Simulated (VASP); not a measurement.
# ScAlN2 (R-3m) in VASP: further runs, part 2 of 2

VASP 6.6.1. The steps go on from the part before.

## (3) Single point, PBE (volume changed by -3%)

The input, INCAR:

```
SYSTEM = ScAlN2
PREC = Accurate
ENCUT = 520
EDIFF = 1E-6
ISMEAR = 0
SIGMA = 0.01
LREAL = .FALSE.
LASPH = .TRUE.
NELM = 100
ALGO = Normal
ISIF = 2
LWAVE = .FALSE.
LCHARG = .FALSE.
GGA = PE
NBANDS = 20
```

The input, KPOINTS:

```
Automatic mesh
0
G
  8 8 8
  0 0 0
```

The input, POSCAR:

```
ScAlN2
1.0
    1.5122599954      0.8731037154      4.8859818691
   -1.5122599954      0.8731037154      4.8859818691
    0.0000000000     -1.7462074309      4.8859818690
Sc Al N
1 1 2
Direct
    1.0000000000      0.0000000000      0.0000000000
    0.5000000000      0.5000000000      0.5000000000
    0.2435541991      0.2435541991      0.2435541991
    0.7564458009      0.7564458009      0.7564458009
```

Potentials or basis: VASP PAW PBE potentials, release 64 (Sc_sv, Al, N).

On the command line:

```
> cat potpaw_PBE.64/Sc_sv/POTCAR potpaw_PBE.64/Al/POTCAR potpaw_PBE.64/N/POTCAR > POTCAR
> mpirun -np 1 vasp_std > vasp.out
```

OUTCAR:

```text
SYSTEM = ScAlN2
   PREC = Accurate
   ENCUT = 520
   EDIFF = 1E-6
   ISMEAR = 0
   LREAL = .FALSE.
   LASPH = .TRUE.
   NELM = 100
   ISIF = 2
   GGA = PE

 ion  position               nearest neighbor table
   1  0.000  0.000  0.000-   4 2.19   3 2.19   4 2.19   4 2.19   3 2.19   3 2.19   2 3.00   2 3.00
                             2 3.00   2 3.00   2 3.00   2 3.00
   2  0.500  0.500  0.500-   3 2.08   4 2.08   3 2.08   3 2.08   4 2.08   4 2.08   1 3.00   1 3.00
                             1 3.00   1 3.00   1 3.00   1 3.00
   3  0.244  0.244  0.244-   2 2.08   2 2.08   2 2.08   1 2.19   1 2.19   1 2.19
   4  0.756  0.756  0.756-   2 2.08   2 2.08   2 2.08   1 2.19   1 2.19   1 2.19

  LATTYP: Found a trigonal (rhomboedric) cell.
 ALAT       =     5.1886471471
 COS(alpha) =     0.8301073276

  Lattice vectors:

 A1 = (   1.5122599954,   0.8731037154,   4.8859818691)
 A2 = (  -1.5122599954,   0.8731037154,   4.8859818691)
 A3 = (   0.0000000000,  -1.7462074309,   4.8859818690)

Analysis of symmetry for initial positions (statically):
=====================================================================
 Subroutine PRICEL returns:
 Original cell was already a primitive cell.

 Routine SETGRP: Setting up the symmetry group for a
 trigonal (rhombohedral) supercell.

 Subroutine GETGRP returns: Found 12 space group operations
 (whereof 12 operations were pure point group operations)
 out of a pool of 12 trial point group operations.

The static configuration has the point symmetry D_3d.

Analysis of symmetry for dynamics (positions and initial velocities):
=====================================================================
 Subroutine PRICEL returns:
 Original cell was already a primitive cell.

 Routine SETGRP: Setting up the symmetry group for a
 trigonal (rhombohedral) supercell.

 Subroutine GETGRP returns: Found 12 space group operations
 (whereof 12 operations were pure point group operations)
 out of a pool of 12 trial point group operations.

The dynamic configuration has the point symmetry D_3d.

 Subroutine INISYM returns: Found 12 space group operations
 (whereof 12 operations are pure point group operations),
 and found     1 'primitive' translations

----------------------------------------------------------------------------------------

                                     Primitive cell

  volume of cell :      38.7075

  direct lattice vectors                    reciprocal lattice vectors
     1.512259995  0.873103715  4.885981869     0.330630977  0.190889884  0.068222384
    -1.512259995  0.873103715  4.885981869    -0.330630977  0.190889884  0.068222384
     0.000000000 -1.746207431  4.885981869     0.000000000 -0.381779767  0.068222384

  length of vectors
     5.188647147  5.188647147  5.188647147     0.387827390  0.387827390  0.387827390

  position of ions in fractional coordinates (direct lattice)
     0.000000000  0.000000000  0.000000000
     0.500000000  0.500000000  0.500000000
     0.243554199  0.243554199  0.243554199
     0.756445801  0.756445801  0.756445801

  ion indices of the primitive-cell ions
   primitive index   ion index
                 1           1
                 2           2
                 3           3
                 4           4

----------------------------------------------------------------------------------------

 KPOINTS: Automatic mesh

Automatic generation of k-mesh.
 Grid dimensions read from file:
 generate k-points for:    8    8    8

 Generating k-lattice:

  Cartesian coordinates                     Fractional coordinates (reciprocal lattice)
     0.041328872  0.023861235  0.008527798     0.125000000  0.000000000  0.000000000
    -0.041328872  0.023861235  0.008527798     0.000000000  0.125000000  0.000000000
     0.000000000 -0.047722471  0.008527798    -0.000000000 -0.000000000  0.125000000

  Length of vectors
     0.048478424  0.048478424  0.048478424

  Shift w.r.t. Gamma in fractional coordinates (k-lattice)
     0.000000000  0.000000000  0.000000000

 Subroutine IBZKPT returns following result:
 ===========================================

 Found     65 irreducible k-points:

 Following reciprocal coordinates:
            Coordinates               Weight
  0.000000  0.000000  0.000000      1.000000
  0.125000  0.000000  0.000000      6.000000
  0.250000  0.000000  0.000000      6.000000
  0.375000  0.000000  0.000000      6.000000
  0.500000  0.000000  0.000000      3.000000
  0.125000  0.125000  0.000000      6.000000
[... 16 lines left out ...]
  0.250000  0.125000  0.125000      6.000000
  0.375000  0.125000  0.125000      6.000000
 [... further k-points ...]
   k-points           NKPTS =     65   k-points in BZ     NKDIM =     65   number of bands    NBANDS=     20
   number of dos      NEDOS =    301   number of ions     NIONS =      4
   total plane-waves  NPLWV =  64000
   dimension x,y,z NGX =    40 NGY =   40 NGZ =   40
   dimension x,y,z NGXF=    80 NGYF=   80 NGZF=   80
   ions per type =               1   1   2
   NGX,Y,Z   is equivalent  to a cutoff of  12.82, 12.82, 12.82 a.u.
   NGXF,Y,Z  is equivalent  to a cutoff of  25.63, 25.63, 25.63 a.u.
 SYSTEM =  ScAlN2
   PREC   = accura    normal or accurate (medium, high low for compatibility)
   ISTART =      0    job   : 0-new  1-cont  2-samecut
   ICHARG =      2    charge: 1-file 2-atom 10-const
   ISPIN  =      1    spin polarized calculation?
   LNONCOLLINEAR =      F non collinear calculations
   LSORBIT =      F    spin-orbit coupling
   LASPH  =      T    aspherical Exc in radial PAW
   ENCUT  =  520.0 eV  38.22 Ry    6.18 a.u.   9.65  9.65  9.65*2*pi/ulx,y,z
   NELM   =    100;   NELMIN=  2; NELMDL= -5     # of ELM steps
   EDIFF  = 0.1E-05   stopping-criterion for ELM
   LREAL  =      F    real-space projection
   EDIFFG = 0.1E-04   stopping-criterion for IOM
   NSW    =      0    number of steps for IOM
   IBRION =     -1    ionic relax: 0-MD 1-quasi-New 2-CG
   NFREE  =      0    steps in history (QN), initial steepest desc. (CG)
   ISIF   =      2    stress and relaxation
   ISYM   =      2    0-nonsym 1-usesym 2-fastsym
   POTIM  = 0.5000    time-step for ionic-motion
   TEBEG  =    0.0;   TEEND  =   0.0 temperature during run
   PSTRESS=    0.0 pullay stress
   NELECT =      24.0000    total number of electrons
   NUPDOWN=      -1.0000    fix difference up-down
   EMIN   =  10.00;   EMAX   =-10.00  energy-range for DOS
   EFERMI =   0.00;   METHOD = LEGACY
   ISMEAR =     0;   SIGMA  =   0.01  broadening in eV -4-tet -1-fermi 0-gaus
   EFERMI_NEDOS =   21; number of points for ismear=-14 and -15
   IALGO  =     38    algorithm
   IMIX   =      4    mixing-type and parameters
     AMIX     =   0.40;   BMIX     =  1.00
     AMIX_MAG =   1.60;   BMIX_MAG =  1.00
  volume/ion in A,a.u.               =       9.68        65.30
  Fermi-wavevector in a.u.,A,eV,Ry     =   1.395983  2.638025 26.514603  1.948768
  Thomas-Fermi vector in A             =   2.519382
   LORBIT       =      0    0 simple, 1 ext, 2 COOP (PROOUT), +10 PAW based schemes
   GGA     = PE    functional components
   LHFCALC =     F    Hartree Fock is set to
   AEXX    =    0.0000 exact exchange contribution
   IVDW    =     0    specifies the selected vdW correction
   LEPSILON=     F    determine dielectric tensor
   LRPA    =     F    only Hartree local field effects (RPA)
 non-spin polarized calculation
 Gauss-broadening in eV      SIGMA  =   0.01
  energy-cutoff  :      520.00
  volume of cell :       38.71
 maximum number of plane-waves:      1057
   NGX = 19   NGY = 19   NGZ = 19

 number of electron      24.0000000 magnetization

 Free energy of the ion-electron system (eV)
  ---------------------------------------------------
  ext. energy  EPLUGINS =         0.00000000
  ---------------------------------------------------
  free energy    TOTEN  =       -32.55926714 eV

  energy without entropy =      -32.55926714  energy(sigma->0) =      -32.55926714

 E-fermi :   7.8918     XC(G=0): -12.1729

 val. band max:        7.8528534228   @ k =   0.0000   0.0000   0.0000
 cond. band min:       8.5827774770   @ k =   0.5000   0.5000   0.0000
 fundamental gap:      0.7299240542
 Fermi energy:         7.8917722260

 k-point     1 :       0.0000    0.0000    0.0000
  band No.  band energies     occupation
      1     -40.4381      2.00000
      2     -19.2922      2.00000
      3     -18.7765      2.00000
      4     -18.7765      2.00000
      5      -8.1764      2.00000
      6      -5.1783      2.00000
[... 12 lines left out ...]
     19      13.6865      0.00000
[... 513 lines left out ...]
      4     -18.8587      2.00000
      5      -7.1312      2.00000
      6      -5.2749      2.00000
[... 12 lines left out ...]
     19      16.9457      0.00000
     20      18.2977      0.00000

 [... further k-points ...]
[... 5 lines left out ...]
  --------------------------------------------------------------------------------------
  -------------------------------------------------------------------------------------
  Total        1.8756675      1.8756675      1.8985038      0.0000000      0.0000000      0.0000000
  in kB       77.6374098     77.6374098     78.5826472      0.0000000      0.0000000      0.0000000
  external PRESSURE =      77.9524890 kB  Pullay stress =       0.0000000 kB

 VOLUME and BASIS-vectors are now :
 -----------------------------------------------------------------------------
  energy-cutoff  :      520.00
  volume of cell :       38.71
      direct lattice vectors                 reciprocal lattice vectors
     1.512259995  0.873103715  4.885981869     0.330630977  0.190889884  0.068222384
    -1.512259995  0.873103715  4.885981869    -0.330630977  0.190889884  0.068222384
     0.000000000 -1.746207431  4.885981869     0.000000000 -0.381779767  0.068222384

 POSITION                                       TOTAL-FORCE (eV/Angst)
 -----------------------------------------------------------------------------------
      0.00000      0.00000      0.00000        -0.000000      0.000000     -0.000000
      0.00000     -0.00000      7.32897         0.000000      0.000000     -0.000000
      0.00000     -0.00000      3.57000        -0.000000      0.000000     -0.137502
      0.00000     -0.00000     11.08794        -0.000000     -0.000000      0.137502
 -----------------------------------------------------------------------------------
    total drift:                               -0.000000     -0.000000      0.000000

  FREE ENERGIE OF THE ION-ELECTRON SYSTEM (eV)
  ---------------------------------------------------
  free  energy   TOTEN  =       -32.5592671366 eV

  energy  without entropy=      -32.5592671366  energy(sigma->0) =      -32.55926714
```

Run time: 1.9 min. Hardware: 1 thread of Intel Xeon 6975P-C, shared host; peak memory 0.27 GiB.

Results:

| Quantity | Value |
| --- | --- |
| Free energy | -32.5593 eV |
| Pressure | 7.8 GPa |
| Largest force | 0.138 eV/Å |
| Band gap on the k mesh | 0.73 eV, indirect (least direct gap 2.59 eV) |

Forces in eV/Å, atoms in the order of the input:
```
Sc   0.000  0.000  0.000
Al   0.000  0.000  0.000
N    0.000  0.000 -0.138
N    0.000  0.000  0.138
```

Stress tensor (GPa, compression positive):
```
7.76 0.00 0.00
0.00 7.76 0.00
0.00 0.00 7.86
```

Levels at points of the mesh, in eV from the valence-band top:
| k point | band 9 | band 10 | band 11 | band 12 | band 13 | band 14 | band 15 | band 16 |
| --- | --- | --- | --- | --- | --- | --- | --- | --- |
| (0.00, 0.00, 0.00) | -2.39 | -0.36 | -0.36 | 0.00 | 3.12 | 3.26 | 3.26 | 5.20 |
| (0.50, 0.00, 0.00) | -4.08 | -3.23 | -1.82 | -1.11 | 2.14 | 5.38 | 5.56 | 5.92 |
| (0.50, 0.50, 0.00) | -2.33 | -2.30 | -2.27 | -1.86 | 0.73 | 5.00 | 5.38 | 6.68 |
| (0.50, 0.50, 0.50) | -2.01 | -2.01 | -0.95 | -0.95 | 3.03 | 3.43 | 3.43 | 5.56 |

Caveat: the cell differs from its parent crystal (volume changed by -3%). A k mesh can miss the band edges.

## (4) Single point, PBE

This run uses another cell than the first one, of 9.98 Å³/atom, 1.064 times its volume.

The input, INCAR:

```
PREC = Accurate
ENCUT = 520
EDIFF = 1E-6
ISMEAR = 0
SIGMA = 0.01
LREAL = F
LASPH = T
NELM = 100
ALGO = Normal
ISIF = 2
LWAVE = F
LCHARG = F
GGA = PE
NBANDS = 20
```

The input, KPOINTS:

```
regular mesh
0
Gamma
  8 8 8
```

The input, POSCAR:

```
ScAlN2
1.0
    1.5276922857      0.8820135524      4.9358422706
   -1.5276922857      0.8820135524      4.9358422706
    0.0000000000     -1.7640271048      4.9358422706
Sc Al N
1 1 2
Direct
    1.0000000000      0.0000000000      0.0000000000
    0.5000000000      0.5000000000      0.5000000000
    0.2435541991      0.2435541991      0.2435541991
    0.7564458009      0.7564458009      0.7564458009
```

On the command line:

```
> cat potpaw_PBE.64/Sc_sv/POTCAR potpaw_PBE.64/Al/POTCAR potpaw_PBE.64/N/POTCAR > POTCAR
> mpirun -np 1 vasp_std > vasp.out
```

It took 2 min on 1 thread of Intel Xeon 6975P-C, shared host; peak memory 0.26 GiB.

It converged, with:

| Item | Value |
| --- | --- |
| Free energy | -32.5911 eV |
| Pressure | 0.6 GPa |
| Largest force | 0.072 eV/Å |
| Band gap on the k mesh | 0.78 eV, indirect (least direct gap 2.60 eV) |

Forces in eV/Å, atoms in the order of the input:
```
Sc   0.000  0.000  0.000
Al   0.000  0.000  0.000
N    0.000  0.000 -0.072
N    0.000  0.000  0.072
```

Stress tensor (GPa, compression positive):
```
0.53 0.00 0.00
0.00 0.53 0.00
0.00 0.00 0.62
```

Levels at points of the mesh, in eV from the valence-band top:
| k point | band 8 | band 9 | band 10 | band 11 | band 12 | band 13 | band 14 | band 15 | band 16 | band 17 |
| --- | --- | --- | --- | --- | --- | --- | --- | --- | --- | --- |
| (0.00, 0.00, 0.00) | -2.30 | -2.30 | -0.35 | -0.35 | 0.00 | 3.03 | 3.19 | 3.19 | 4.86 | 5.49 |
| (0.50, 0.00, 0.00) | -5.68 | -3.95 | -3.12 | -1.80 | -1.08 | 2.11 | 5.22 | 5.38 | 5.75 | 6.44 |
| (0.50, 0.50, 0.00) | -5.11 | -2.24 | -2.24 | -2.19 | -1.82 | 0.78 | 4.82 | 5.21 | 6.47 | 6.49 |
| (0.50, 0.50, 0.50) | -3.16 | -1.93 | -1.93 | -0.91 | -0.91 | 2.96 | 3.35 | 3.35 | 5.40 | 5.40 |

A k mesh can miss the band edges. Expect the measured gap to be larger: semilocal functionals such as PBE lack the derivative discontinuity.

## (5) Single point, PBE (volume changed by +3%)

The input, INCAR:

```
SYSTEM = ScAlN2
PREC = Accurate ; ENCUT = 520
EDIFF = 1E-7 ; ISMEAR = 0
SIGMA = 0.01 ; LREAL = .False.
LASPH = .True. ; NELM = 60
ALGO = Normal ; ISIF = 2
LWAVE = .False. ; LCHARG = .True.
GGA = PE ; LELF = .True.
LVHAR = .True. ; NBANDS = 20
```

The input, KPOINTS:

```
Automatic mesh
0
Gamma
  8 8 8
  0 0 0
```

The input, POSCAR:

```
ScAlN2
1.0
    1.5428189357      0.8907469278      4.9847151745
   -1.5428189357      0.8907469278      4.9847151745
    0.0000000000     -1.7814938557      4.9847151745
Sc Al N
1 1 2
Direct
    1.0000000000      0.0000000000      0.0000000000
    0.5000000000      0.5000000000      0.5000000000
    0.2435541991      0.2435541991      0.2435541991
    0.7564458009      0.7564458009      0.7564458009
```

On the command line:

```
> cat potpaw_PBE.64/Sc_sv/POTCAR potpaw_PBE.64/Al/POTCAR potpaw_PBE.64/N/POTCAR > POTCAR
> mpirun -np 1 vasp_std > vasp.out
```

Run time: 2.4 min. Hardware: 1 thread of Intel Xeon 6975P-C, shared host; peak memory 0.27 GiB.

It converged, with:

* Free energy: -32.5727 eV
* Pressure: -5.6 GPa
* Largest force: 0.014 eV/Å
* Band gap on the k mesh: 0.82 eV, indirect (least direct gap 2.61 eV)

Forces in eV/Å, atoms in the order of the input:
```
Sc   0.000  0.000  0.000
Al   0.000  0.000  0.000
N    0.000  0.000 -0.014
N    0.000  0.000  0.014
```

Stress tensor (GPa, compression positive):
```
-5.65  0.00  0.00
 0.00 -5.65  0.00
 0.00  0.00 -5.56
```

Levels at points of the mesh, in eV from the valence-band top:
| k point | band 10 | band 11 | band 12 | band 13 | band 14 | band 15 |
| --- | --- | --- | --- | --- | --- | --- |
| (0.00, 0.00, 0.00) | -0.34 | -0.34 | 0.00 | 2.95 | 3.13 | 3.13 |
| (0.50, 0.00, 0.00) | -3.02 | -1.77 | -1.05 | 2.08 | 5.05 | 5.22 |
| (0.50, 0.50, 0.00) | -2.15 | -2.11 | -1.79 | 0.82 | 4.65 | 5.05 |
| (0.50, 0.50, 0.50) | -1.87 | -0.87 | -0.87 | 2.89 | 3.28 | 3.28 |

Caveat: the cell differs from its parent crystal (volume changed by +3%). A k mesh can miss the band edges.

## (6) Overview

```csv
cell,gap on the mesh (eV),pressure (GPa),largest force (eV/Å)
"a = 5.135 Å, angles 33.9°, 4 atoms",0.67,16.2,0.21
"a = 5.189 Å, angles 33.9°, 4 atoms",0.73,7.8,0.14
"a = 5.242 Å, angles 33.9°, 4 atoms",0.78,0.6,0.07
"a = 5.293 Å, angles 33.9°, 4 atoms",0.82,-5.6,0.01
```

Alike in all rows: task single point; level PBE; potentials or basis VASP PAW PBE potentials, release 64 (Sc_sv, Al, N); no spin polarisation; k mesh 8 × 8 × 8; cutoff (eV) 520; smearing gaussian 0.01 eV.

Absolute energies hang on the potentials; compare differences alone.
